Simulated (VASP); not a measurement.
# ZrH5 (P-62m) in VASP: a series of runs, part 2 of 2

VASP 6.6.1.

### Step 3. Single point, PBE

INCAR

```
ALGO = Normal
EDIFF = 1E-6
ENCUT = 500
GGA = PE
GGA_COMPAT = False
ISIF = 2
ISMEAR = 0
LASPH = True
LCHARG = False
LREAL = False
LWAVE = False
NBANDS = 18
NELM = 120
PREC = Accurate
SIGMA = 0.2
```

KPOINTS

```
k-points
0
Gamma
  4 4 4
```

POSCAR

```
ZrH5
1.0
    3.7326643806      0.0000000000      0.0000000000
   -1.8663321903      3.2325821774      0.0000000000
    0.0000000000      0.0000000000      3.3185009362
Zr H
1 5
Direct
    0.0000000000      0.0000000000      0.0000000000
    0.2947451710      0.0000000000      0.5000000000
    0.7052548290      0.7052548290      0.5000000000
    0.0000000000      0.2947451710      0.5000000000
    0.3333333333      0.6666666667      0.0000000000
    0.6666666667      0.3333333333      0.0000000000
```

Potentials or basis: VASP PAW PBE potentials, release 64 (Zr_sv, H).

The run is started by

```bash
$ cat potpaw_PBE.64/Zr_sv/POTCAR potpaw_PBE.64/H/POTCAR > POTCAR
$ mpirun -np 1 vasp_std > vasp.out
```

OUTCAR:

```text
EDIFF = 1E-6
   ENCUT = 500
   GGA = PE
   ISIF = 2
   ISMEAR = 0
   LASPH = True
   LREAL = False
   NELM = 120
   PREC = Accurate

 ion  position               nearest neighbor table
   1  0.000  0.000  0.000-   3 1.99   4 1.99   3 1.99   4 1.99   2 1.99   2 1.99   6 2.16   5 2.16
                             5 2.16   6 2.16   6 2.16   5 2.16
   2  0.295  0.000  0.500-   1 1.99   1 1.99
[... 448 lines left out ...]
  --------------------------------------------------------------------------------------
  -------------------------------------------------------------------------------------
  Total       -0.1754099     -0.1754099     -0.0283614      0.0000000     -0.0000000      0.0000000
  in kB       -7.0186603     -7.0186603     -1.1348227      0.0000000     -0.0000000      0.0000000
  external PRESSURE =      -5.0573811 kB  Pullay stress =       0.0000000 kB

 VOLUME and BASIS-vectors are now :
 -----------------------------------------------------------------------------
  energy-cutoff  :      500.00
  volume of cell :       40.04
      direct lattice vectors                 reciprocal lattice vectors
     3.732664381  0.000000000  0.000000000     0.267905147  0.154675109  0.000000000
    -1.866332190  3.232582177  0.000000000     0.000000000  0.309350218  0.000000000
     0.000000000  0.000000000  3.318500936     0.000000000  0.000000000  0.301340882

 POSITION                                       TOTAL-FORCE (eV/Angst)
 -----------------------------------------------------------------------------------
      0.00000      0.00000      0.00000         0.000000      0.000000     -0.000000
      1.10018      0.00000      1.65925         0.008364      0.000000      0.000000
      1.31624      2.27979      1.65925        -0.004182     -0.007244      0.000000
     -0.55009      0.95279      1.65925        -0.004182      0.007244     -0.000000
     -0.00000      2.15505      0.00000        -0.000000      0.000000     -0.000000
      1.86633      1.07753      0.00000         0.000000      0.000000     -0.000000
 -----------------------------------------------------------------------------------
    total drift:                               -0.000000     -0.000000      0.000000

  FREE ENERGIE OF THE ION-ELECTRON SYSTEM (eV)
  ---------------------------------------------------
  free  energy   TOTEN  =       -25.3360807095 eV

  energy  without entropy=      -25.3252537336  energy(sigma->0) =      -25.33066722
```

OSZICAR:

```text
N       E                     dE             d eps       ncg     rms          rms(c)
DAV:   1     0.861712443272E+02    0.86171E+02   -0.80606E+03   432   0.848E+02
DAV:   2    -0.231785363719E+02   -0.10935E+03   -0.10380E+03   542   0.228E+02
DAV:   3    -0.270616661404E+02   -0.38831E+01   -0.38487E+01   688   0.369E+01
DAV:   4    -0.270909886592E+02   -0.29323E-01   -0.29310E-01   554   0.320E+00
DAV:   5    -0.270913531753E+02   -0.36452E-03   -0.36451E-03   574   0.254E-01    0.204E+01
DAV:   6    -0.255109169476E+02    0.15804E+01   -0.17237E+00   468   0.996E+00    0.765E+00
DAV:   7    -0.253400631374E+02    0.17085E+00   -0.62887E-01   560   0.506E+00    0.122E+00
DAV:   8    -0.253388250911E+02    0.12380E-02   -0.83886E-02   470   0.232E+00    0.988E-01
DAV:   9    -0.253362427083E+02    0.25824E-02   -0.11109E-02   500   0.843E-01    0.126E-01
DAV:  10    -0.253361135423E+02    0.12917E-03   -0.70650E-04   538   0.217E-01    0.777E-02
DAV:  11    -0.253360799304E+02    0.33612E-04   -0.10533E-04   538   0.660E-02    0.899E-03
DAV:  12    -0.253360807095E+02   -0.77910E-06   -0.78837E-06   492   0.228E-02
   1 F= -.25336081E+02 E0= -.25330667E+02  d E =-.108270E-01
```

stdout:

```text
POSCAR found type information on POSCAR ZrH
 POSCAR found :  2 types and       6 ions
 scaLAPACK will be used
 LDA part: xc-table for (Slater+PW92), standard interpolation
 POSCAR, INCAR and KPOINTS ok, starting setup
 FFT: planning ... GRIDC
 FFT: planning ... GRID_SOFT
 FFT: planning ... GRID
 WAVECAR not read
 entering main loop
```

Wall time 33 s (1 thread of AMD EPYC, shared host); peak memory 0.12 GiB.

Results:

* Free energy: -25.3361 eV
* Pressure: -0.5 GPa
* Largest force: 0.008 eV/Å
* Band gap on the k mesh: zero (an odd number of electrons rules out a gap without spin polarisation)

Forces in eV/Å, atoms in the order of the input:
```
Zr   0.000  0.000  0.000
H    0.008  0.000  0.000
H   -0.004 -0.007  0.000
H   -0.004  0.007  0.000
H    0.000  0.000  0.000
H    0.000  0.000  0.000
```

Stress tensor (GPa, compression positive):
```
-0.70  0.00  0.00
 0.00 -0.70  0.00
 0.00  0.00 -0.11
```

Caveat: the k points lie up to 0.49 Å⁻¹ apart, too coarse for converged energies and pressures of a metal.
